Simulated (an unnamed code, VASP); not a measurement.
**W: VASP beside the unnamed code**

File INCAR:

```
PREC = Accurate
ENCUT = 520
EDIFF = 1E-6
ISMEAR = -1
SIGMA = 0.08
LREAL = False
LASPH = True
NELM = 80
ALGO = Normal
ISIF = 2
LWAVE = False
LCHARG = False
LDIPOL = True
IDIPOL = 3
DIPOL = 0.5 0.5 0.500
GGA = PE
NBANDS = 58
```

KPOINTS

```
regular mesh
0
Gamma
  11 11 1
```

The input POSCAR:

```
W
1.0
    3.1834185694      0.0000000000      0.0000000000
    0.0000000000      3.1834185694      0.0000000000
    0.0000000000      0.0000000000     25.5503000000
W
7
Direct
    0.0000000000      0.0000000000      0.3131087363
    0.5000000000      0.5000000000      0.3754058242
    0.0000000000      0.0000000000      0.4377029121
    0.5000000000      0.5000000000      0.5000000000
    0.0000000000      0.0000000000      0.5622970879
    0.5000000000      0.5000000000      0.6245941758
    0.0000000000      0.0000000000      0.6868912637
```

Input for the unnamed code:

```yaml
crystal:
  lattice:
    - [3.1834185694, 0.0, 0.0]
    - [0.0, 3.1834185694, 0.0]
    - [0.0, 0.0, 25.5503]
  atoms:
    - { symbol: W, position: [0.0, 0.0, 0.3131087363] }
    - { symbol: W, position: [0.5, 0.5, 0.3754058242] }
    - { symbol: W, position: [0.0, 0.0, 0.4377029121] }
    - { symbol: W, position: [0.5, 0.5, 0.5] }
    - { symbol: W, position: [0.0, 0.0, 0.5622970879] }
    - { symbol: W, position: [0.5, 0.5, 0.6245941758] }
    - { symbol: W, position: [0.0, 0.0, 0.6868912637] }
kpoints:
  mp_grid: { grid: [11, 11, 1] }
scf:
  occupations: { method: fermi_dirac, width: 0.08 }
hamiltonian:
  xc: pbe
  pseudopotentials: { kind: all_electron, lapw: { basis_error: 0.001 } }
output:
  forces: true
  stress: true
  eigenvalues: true
  populations: true
  dos: { projected: true, de: 0.2, e_range: [-14, 8] }
efield:
  axis: 3
  amplitude: 0
  dipole_correction: true
```

Alike in both runs: task single point; functional PBE; k mesh 11 × 11 × 1; occupations fermi-dirac, width 0.08 eV; no spin polarisation.

```csv
,VASP,unnamed code
version,VASP 6.6.1,unnamed code
potentials or method,"VASP PAW PBE potentials, release 64 (W_sv), cutoff 520 eV","all-electron LAPW, scalar-relativistic"
```

```tsv
	VASP	unnamed code	unnamed code less VASP
rms of the force components (eV/Å)	0.740	0.742	+0.0015
```

Atom by atom the forces differ by 0.008 eV/Å (rms over components). The unnamed code ran all-electron here, and VASP with PAW potentials.

Neither program's run includes spin-orbit coupling.

Time and hardware:

|  | VASP | unnamed code |
| --- | --- | --- |
| wall time | not given | 5.5 min |
| run on | 1 core | 3 threads |
| processor | Intel Xeon 8259CL | Arm Neoverse V2 |
| launch command | `mpirun -np 1 vasp_std > vasp.out` | `dft run input.yaml --threads 3 --pin off --max-ram 8192MiB --backend cpu --events-out ev --progress --plain --runs-dir out` |

Each time is that of a single run on a host shared with other jobs, which can slow it. A time includes anything else that the run computed. The unnamed code was a development build. These times show the scale of the cost.
